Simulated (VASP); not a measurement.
SiC:

```
Si C
1.0
     0.00000    2.18965    2.18965
     2.18965    0.00000    2.18965
     2.18965    2.18965    0.00000
Si C
1 1
Direct
  0.25000 0.25000 0.25000
  0.00000 0.00000 0.00000
```

* Program: VASP 6.6.1
* Task: relaxation of cell and atoms
* Functional: PBE
* Dispersion: D3(BJ)
* Potentials or basis: VASP PAW PBE potentials, release 64 (Si, C)
* Cutoff: 600 eV
* k mesh: 10 × 10 × 10
* Occupations: gaussian, width 0.02 eV
* Spin: no spin polarisation

At the start: pressure -4.7 GPa; volume 10.50 Å³/atom.

How do energy, volume and symmetry change on relaxing?

Over 3 steps the energy falls by 3.4 meV/atom and the volume is 10.27 Å³/atom (-2.2 %); space group F-43m (No. 216, to 0.1 Å) before and after.

Step by step:
| step | energy change (eV) | largest force (eV/Å) | pressure (GPa) | volume (Å³) |
| --- | --- | --- | --- | --- |
| 1 | 0.0000 | 0.0000 | -4.65 | 21.00 |
| 2 | 0.0004 | 0.0000 | 5.18 | 20.08 |
| 3 | -0.0068 | 0.0000 | -0.01 | 20.54 |

Final structure:
```yaml
crystal:
  lattice:
    - [0.00000, 2.17368, 2.17368]
    - [2.17368, 0.00000, 2.17368]
    - [2.17368, 2.17368, 0.00000]
  atoms:
    - { symbol: Si, position: [0.25000, 0.25000, 0.25000] }
    - { symbol: C, position: [0.00000, 0.00000, 0.00000] }
```

Time and hardware: the PBE+D3(BJ) cell relaxation behind this (2 atoms in its input) needed 11 s of wall time on one MPI rank of Intel Xeon 8481C. Command: `mpirun -np 1 vasp_std > vasp.out`. The host was shared with other jobs.
